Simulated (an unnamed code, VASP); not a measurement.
# GaBSb2: VASP beside the unnamed code

File INCAR:

```
PREC = Accurate
ENCUT = 500
EDIFF = 1E-6
ISMEAR = -1
SIGMA = 0.02
LREAL = F
LASPH = T
NELM = 120
ALGO = Normal
ISIF = 2
LWAVE = F
LCHARG = F
GGA = PE
NBANDS = 21
GGA_COMPAT = F
```

File KPOINTS:

```
regular mesh
0
Gamma
  5 5 5
```

File POSCAR:

```
GaBSb2
1.0
    2.0105223719      1.1607756326      6.6608454664
   -2.0105223719      1.1607756326      6.6608454664
    0.0000000000     -2.3215512653      6.6608454664
B Ga Sb
1 1 2
Direct
    0.9990298534     -0.0009701466     -0.0009701466
    0.4989202954      0.4989202954      0.4989202954
    0.3673575981      0.3673575981      0.3673575981
    0.8846922531      0.8846922531      0.8846922531
```

Input for the unnamed code:

```yaml
crystal:
  lattice:
    - [2.0105223719, 1.1607756326, 6.6608454664]
    - [-2.0105223719, 1.1607756326, 6.6608454664]
    - [0.0, -2.3215512653, 6.6608454664]
  atoms:
    - { symbol: B, position: [0.9990298534, -0.0009701466, -0.0009701466] }
    - { symbol: Ga, position: [0.4989202954, 0.4989202954, 0.4989202954] }
    - { symbol: Sb, position: [0.3673575981, 0.3673575981, 0.3673575981] }
    - { symbol: Sb, position: [0.8846922531, 0.8846922531, 0.8846922531] }
kpoints:
  mp_grid: { grid: [5, 5, 5] }
hamiltonian:
  xc: pbe
scf:
  occupations: { method: fermi_dirac, width: 0.02 }
  n_extra_bands: 5
output:
  forces: true
  stress: true
  eigenvalues: true
```

Alike in both runs: task single point; functional PBE; k mesh 5 × 5 × 5; occupations fermi-dirac, width 0.02 eV; no spin polarisation.

```csv
,VASP,unnamed code
version,VASP 6.6.1,unnamed code
potentials or method,"VASP PAW PBE potentials, release 64 (B, Ga_d, Sb)",plane waves
plane-wave cutoff (eV),500,420
valence electrons in the cell,26,46
```

|  | VASP | unnamed code | unnamed code less VASP |
| --- | --- | --- | --- |
| pressure (GPa) | 2.0 | 1.8 | -0.16 |
| traceless stress, the component that is largest in VASP (GPa) | -0.14 | -0.19 | -0.056 |
| rms of the force components (eV/Å) | 0.093 | 0.096 | +0.0025 |

Atom by atom the forces differ by 0.013 eV/Å (rms over components). The functional is the same, so the differences come from potentials, cutoffs and numerics. VASP's potentials hold 26 valence electrons a cell and the unnamed code's 46, so a difference there can come from the potentials and not from the codes.

The k mesh is coarse, so the values compare programs but aren't converged. Spin-orbit coupling is off throughout.

How long it took:

|  | VASP | unnamed code |
| --- | --- | --- |
| wall time | not given | 2.8 s |
| run on | 1 core | 4 threads |
| processor | Intel Xeon Platinum 8488C (Sapphire Rapids) | Arm Neoverse N1 |
| launch command | `mpirun -np 1 vasp_std > vasp.out` | `dft run input.yaml --threads 4 --pin off --max-ram 3686MiB --backend cpu --events-out ev --progress --plain --runs-dir out` |

Each time is that of a single run on a host shared with other jobs, which can slow it. A run may also have computed things that aren't shown. The unnamed code was a development build. These times show the scale of the cost.
